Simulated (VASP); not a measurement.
# CaO (Lime) (Fm-3m) in VASP: single point with PBEsol

Aim: the single point of CaO (Lime) with PBEsol.

Everything below comes from runs of VASP 6.6.1. Logs are shortened: lines on timing, memory, paths and dates and some standing lists are left out, and cuts for length are marked.

**1. The cell of the first run**

The structure is cubic, space group Fm-3m (No. 225). The conventional cell has a = 4.813 Å, b = 4.813 Å, c = 4.813 Å, α = 90.00°, β = 90.00°, γ = 90.00°. Ca (site symmetry m-3m) has 6 O at 2.41 Å within 3.2 Å. O (site symmetry m-3m) has 6 Ca at 2.41 Å within 3.2 Å.

**2. Single point, PBEsol**

INCAR

```
SYSTEM = CaO
ALGO     = Normal         ! electronic algorithm
EDIFF    = 1E-6           ! SCF threshold, eV
ENCUT    = 600            ! plane-wave cutoff, eV
GGA      = PS             ! functional
GGA_COMPAT= .FALSE.      
ISIF     = 2              ! what is computed and relaxed
ISMEAR   = 1              ! smearing method
LASPH    = .TRUE.         ! aspherical terms in the spheres
LCHARG   = .FALSE.        ! write CHGCAR
LREAL    = .FALSE.        ! projectors in reciprocal space
LWAVE    = .FALSE.        ! write WAVECAR
NBANDS   = 15             ! bands
NELM     = 120            ! most SCF steps
PREC     = Accurate       ! precision mode
SIGMA    = 0.01           ! smearing width, eV
```

KPOINTS

```
k-points
0
G
  5 5 5
  0 0 0
```

POSCAR

```
CaO
1.0
    0.0000000000      2.4065000000      2.4065000000
    2.4065000000      0.0000000000      2.4065000000
    2.4065000000      2.4065000000      0.0000000000
Ca O
1 1
Direct
    0.0000000000      0.0000000000      0.0000000000
    0.5000000000      0.5000000000      0.5000000000
```

Potentials or basis: VASP PAW PBE potentials, release 64 (Ca_sv, O).

Command:

```console
$ cat potpaw_PBE.64/Ca_sv/POTCAR potpaw_PBE.64/O/POTCAR > POTCAR
$ mpirun -np 1 vasp_std > vasp.out
```

OUTCAR:

```text
SYSTEM = CaO
   EDIFF = 1E-6
   ENCUT = 600
   GGA = PS
   ISIF = 2
   ISMEAR = 1
   LASPH = .TRUE.
   LREAL = .FALSE.
   NELM = 120
   PREC = Accurate

 ion  position               nearest neighbor table
   1  0.000  0.000  0.000-   2 2.41   2 2.41   2 2.41   2 2.41   2 2.41   2 2.41
   2  0.500  0.500  0.500-   1 2.41   1 2.41   1 2.41   1 2.41   1 2.41   1 2.41

  LATTYP: Found a face centered cubic cell.
 ALAT       =     4.8130000000

  Lattice vectors:

 A1 = (   0.0000000000,   2.4065000000,   2.4065000000)
 A2 = (   2.4065000000,   0.0000000000,   2.4065000000)
 A3 = (   2.4065000000,   2.4065000000,   0.0000000000)

Analysis of symmetry for initial positions (statically):
=====================================================================
 Subroutine PRICEL returns:
 Original cell was already a primitive cell.

 Routine SETGRP: Setting up the symmetry group for a
 face centered cubic supercell.

 Subroutine GETGRP returns: Found 48 space group operations
 (whereof 48 operations were pure point group operations)
 out of a pool of 48 trial point group operations.

The static configuration has the point symmetry O_h .

Analysis of symmetry for dynamics (positions and initial velocities):
=====================================================================
 Subroutine PRICEL returns:
 Original cell was already a primitive cell.

 Routine SETGRP: Setting up the symmetry group for a
 face centered cubic supercell.

 Subroutine GETGRP returns: Found 48 space group operations
 (whereof 48 operations were pure point group operations)
 out of a pool of 48 trial point group operations.

The dynamic configuration has the point symmetry O_h .

 Subroutine INISYM returns: Found 48 space group operations
 (whereof 48 operations are pure point group operations),
 and found     1 'primitive' translations

----------------------------------------------------------------------------------------

                                     Primitive cell

  volume of cell :      27.8732

  direct lattice vectors                    reciprocal lattice vectors
     0.000000000  2.406500000  2.406500000    -0.207770621  0.207770621  0.207770621
     2.406500000  0.000000000  2.406500000     0.207770621 -0.207770621  0.207770621
     2.406500000  2.406500000  0.000000000     0.207770621  0.207770621 -0.207770621

  length of vectors
     3.403304938  3.403304938  3.403304938     0.359869272  0.359869272  0.359869272

  position of ions in fractional coordinates (direct lattice)
     0.000000000  0.000000000  0.000000000
     0.500000000  0.500000000  0.500000000

  ion indices of the primitive-cell ions
   primitive index   ion index
                 1           1
                 2           2

----------------------------------------------------------------------------------------

 KPOINTS: k-points

Automatic generation of k-mesh.
 Grid dimensions read from file:
 generate k-points for:    5    5    5

 Generating k-lattice:

  Cartesian coordinates                     Fractional coordinates (reciprocal lattice)
    -0.041554124  0.041554124  0.041554124     0.200000000  0.000000000  0.000000000
     0.041554124 -0.041554124  0.041554124     0.000000000  0.200000000  0.000000000
     0.041554124  0.041554124 -0.041554124     0.000000000  0.000000000  0.200000000

  Length of vectors
     0.071973854  0.071973854  0.071973854

  Shift w.r.t. Gamma in fractional coordinates (k-lattice)
     0.000000000  0.000000000  0.000000000

 Subroutine IBZKPT returns following result:
 ===========================================

 Found     10 irreducible k-points:

 Following reciprocal coordinates:
            Coordinates               Weight
  0.000000  0.000000  0.000000      1.000000
  0.200000  0.000000  0.000000      8.000000
  0.400000  0.000000  0.000000      8.000000
  0.200000  0.200000  0.000000      6.000000
  0.400000  0.200000  0.000000     24.000000
 -0.400000  0.200000  0.000000     24.000000
 -0.200000  0.200000  0.000000     12.000000
  0.400000  0.400000  0.000000      6.000000
 -0.400000  0.400000  0.000000     12.000000
 -0.400000  0.400000  0.200000     24.000000
   k-points           NKPTS =     10   k-points in BZ     NKDIM =     10   number of bands    NBANDS=     15
   number of dos      NEDOS =    301   number of ions     NIONS =      2
   total plane-waves  NPLWV =  21952
   dimension x,y,z NGX =    28 NGY =   28 NGZ =   28
   dimension x,y,z NGXF=    56 NGYF=   56 NGZF=   56
   ions per type =               1   1
   NGX,Y,Z   is equivalent  to a cutoff of  13.68, 13.68, 13.68 a.u.
   NGXF,Y,Z  is equivalent  to a cutoff of  27.36, 27.36, 27.36 a.u.
 SYSTEM =  CaO
   PREC   = accura    normal or accurate (medium, high low for compatibility)
   ISTART =      0    job   : 0-new  1-cont  2-samecut
   ICHARG =      2    charge: 1-file 2-atom 10-const
   ISPIN  =      1    spin polarized calculation?
   LNONCOLLINEAR =      F non collinear calculations
   LSORBIT =      F    spin-orbit coupling
   LASPH  =      T    aspherical Exc in radial PAW
   ENCUT  =  600.0 eV  44.10 Ry    6.64 a.u.   6.80  6.80  6.80*2*pi/ulx,y,z
   NELM   =    120;   NELMIN=  2; NELMDL= -5     # of ELM steps
   EDIFF  = 0.1E-05   stopping-criterion for ELM
   LREAL  =      F    real-space projection
   EDIFFG = 0.1E-04   stopping-criterion for IOM
   NSW    =      0    number of steps for IOM
   IBRION =     -1    ionic relax: 0-MD 1-quasi-New 2-CG
   NFREE  =      0    steps in history (QN), initial steepest desc. (CG)
   ISIF   =      2    stress and relaxation
   ISYM   =      2    0-nonsym 1-usesym 2-fastsym
   POTIM  = 0.5000    time-step for ionic-motion
   TEBEG  =    0.0;   TEEND  =   0.0 temperature during run
   PSTRESS=    0.0 pullay stress
   NELECT =      16.0000    total number of electrons
   NUPDOWN=      -1.0000    fix difference up-down
   EMIN   =  10.00;   EMAX   =-10.00  energy-range for DOS
   EFERMI =   0.00;   METHOD = LEGACY
   ISMEAR =     1;   SIGMA  =   0.01  broadening in eV -4-tet -1-fermi 0-gaus
   EFERMI_NEDOS =   21; number of points for ismear=-14 and -15
   IALGO  =     38    algorithm
   IMIX   =      4    mixing-type and parameters
     AMIX     =   0.40;   BMIX     =  1.00
     AMIX_MAG =   1.60;   BMIX_MAG =  1.00
  volume/ion in A,a.u.               =      13.94        94.05
  Fermi-wavevector in a.u.,A,eV,Ry     =   1.360564  2.571093 25.186211  1.851134
  Thomas-Fermi vector in A             =   2.487215
   LORBIT       =      0    0 simple, 1 ext, 2 COOP (PROOUT), +10 PAW based schemes
   GGA     = PS    functional components
   LHFCALC =     F    Hartree Fock is set to
   AEXX    =    0.0000 exact exchange contribution
   IVDW    =     0    specifies the selected vdW correction
   LEPSILON=     F    determine dielectric tensor
   LRPA    =     F    only Hartree local field effects (RPA)
 non-spin polarized calculation
 Methfessel and Paxton  Order N= 1 SIGMA  =   0.01
  energy-cutoff  :      600.00
  volume of cell :       27.87
 maximum number of plane-waves:       941
   NGX = 13   NGY = 13   NGZ = 13

 number of electron      15.9999998 magnetization

 Free energy of the ion-electron system (eV)
  ---------------------------------------------------
  ext. energy  EPLUGINS =         0.00000000
  ---------------------------------------------------
  free energy    TOTEN  =       -13.40823944 eV

  energy without entropy =      -13.40823944  energy(sigma->0) =      -13.40823944

 E-fermi :   2.3264     XC(G=0): -10.7151

 val. band max:        2.1712992394   @ k =   0.0000   0.0000   0.0000
 cond. band min:       5.8919298065   @ k =   0.4000   0.4000   0.0000
 fundamental gap:      3.7206305671
 Fermi energy:         2.3264250204

 k-point     1 :       0.0000    0.0000    0.0000
  band No.  band energies     occupation
      1     -35.2321      2.00000
      2     -16.0764      2.00000
      3     -16.0764      2.00000
      4     -16.0764      2.00000
      5     -13.2652      2.00000
      6       2.1713      2.00000
      7       2.1713      2.00000
      8       2.1713      2.00000
      9       6.7020      0.00000
     10       8.3545      0.00000
     11       8.3545      0.00000
     12       8.3545      0.00000
     13       9.8834      0.00000
     14       9.8834      0.00000
     15      16.9767      0.00000

 k-point     2 :       0.2000    0.0000    0.0000
  band No.  band energies     occupation
      1     -35.1961      2.00000
      2     -16.5490      2.00000
      3     -16.0956      2.00000
      4     -16.0956      2.00000
      5     -12.7662      2.00000
      6       1.0134      2.00000
      7       1.6942      2.00000
      8       1.6942      2.00000
      9       8.1419      0.00000
     10       8.4043      0.00000
     11       9.0077      0.00000
     12       9.0077      0.00000
     13      10.7537      0.00000
     14      10.7537      0.00000
     15      18.0322      0.00000

 k-point     3 :       0.4000    0.0000    0.0000
  band No.  band energies     occupation
      1     -35.1372      2.00000
      2     -17.1280      2.00000
      3     -16.1261      2.00000
      4     -16.1261      2.00000
      5     -12.1380      2.00000
      6      -0.3172      2.00000
      7       1.0570      2.00000
      8       1.0570      2.00000
      9       8.9236      0.00000
     10      10.2241      0.00000
     11      10.2736      0.00000
     12      10.2736      0.00000
     13      12.2832      0.00000
     14      12.2832      0.00000
     15      16.6544      0.00000
[... 91 lines left out ...]
 k-point     9 :      -0.4000    0.4000    0.0000
  band No.  band energies     occupation
      1     -35.0965      2.00000
      2     -16.6214      2.00000
      3     -16.5527      2.00000
      4     -16.2666      2.00000
      5     -12.7518      2.00000
      6       0.9041      2.00000
      7       1.0794      2.00000
      8       1.5008      2.00000
      9       6.7440      0.00000
     10      10.5007      0.00000
     11      10.5979      0.00000
     12      11.4141      0.00000
     13      11.6639      0.00000
     14      14.6156      0.00000
     15      15.5365      0.00000

 k-point    10 :      -0.4000    0.4000    0.2000
  band No.  band energies     occupation
      1     -35.1032      2.00000
      2     -16.7588      2.00000
      3     -16.4162      2.00000
      4     -16.3076      2.00000
      5     -12.5554      2.00000
      6       0.5447      2.00000
      7       1.1196      2.00000
      8       1.2570      2.00000
      9       7.7401      0.00000
     10       9.3413      0.00000
     11      10.6339      0.00000
     12      11.3939      0.00000
     13      12.1074      0.00000
     14      14.5109      0.00000
     15      16.3884      0.00000

------------------------ aborting loop because EDIFF is reached ----------------------------------------

  FORCE on cell =-STRESS in cart. coord.  units (eV):
  Direction    XX          YY          ZZ          XY          YZ          ZX
  --------------------------------------------------------------------------------------
  -------------------------------------------------------------------------------------
  Total       -0.4546742     -0.4546742     -0.4546742      0.0000000      0.0000000     -0.0000000
  in kB      -26.1350455    -26.1350455    -26.1350455      0.0000000      0.0000000     -0.0000000
  external PRESSURE =     -26.1350455 kB  Pullay stress =       0.0000000 kB

 VOLUME and BASIS-vectors are now :
 -----------------------------------------------------------------------------
  energy-cutoff  :      600.00
  volume of cell :       27.87
      direct lattice vectors                 reciprocal lattice vectors
     0.000000000  2.406500000  2.406500000    -0.207770621  0.207770621  0.207770621
     2.406500000  0.000000000  2.406500000     0.207770621 -0.207770621  0.207770621
     2.406500000  2.406500000  0.000000000     0.207770621  0.207770621 -0.207770621

 POSITION                                       TOTAL-FORCE (eV/Angst)
 -----------------------------------------------------------------------------------
      0.00000      0.00000      0.00000        -0.000000      0.000000     -0.000000
      2.40650      2.40650      2.40650         0.000000     -0.000000      0.000000
 -----------------------------------------------------------------------------------
    total drift:                                0.000000      0.000000      0.000000

  FREE ENERGIE OF THE ION-ELECTRON SYSTEM (eV)
  ---------------------------------------------------
  free  energy   TOTEN  =       -13.4082394403 eV

  energy  without entropy=      -13.4082394403  energy(sigma->0) =      -13.40823944
```

Run time: 11 s. Hardware: 1 thread of Intel Xeon 8259CL, shared host; peak memory 0.16 GiB.

Results:

```
Free energy            : -13.4082 eV
Pressure               : -2.6 GPa
Band gap on the k mesh : 3.72 eV, indirect (least direct gap 4.10 eV)
```

Levels at points of the mesh, in eV from the valence-band top:
```csv
k point,band 4,band 5,band 6,band 7,band 8,band 9,band 10,band 11,band 12,band 13
"(0.00, 0.00, 0.00)",-18.25,-15.44,0.00,0.00,0.00,4.53,6.18,6.18,6.18,7.71
```

Caveat: the k points lie up to 0.45 Å⁻¹ apart; the PAW data sets were made with another functional, which shifts forces and pressure a little.
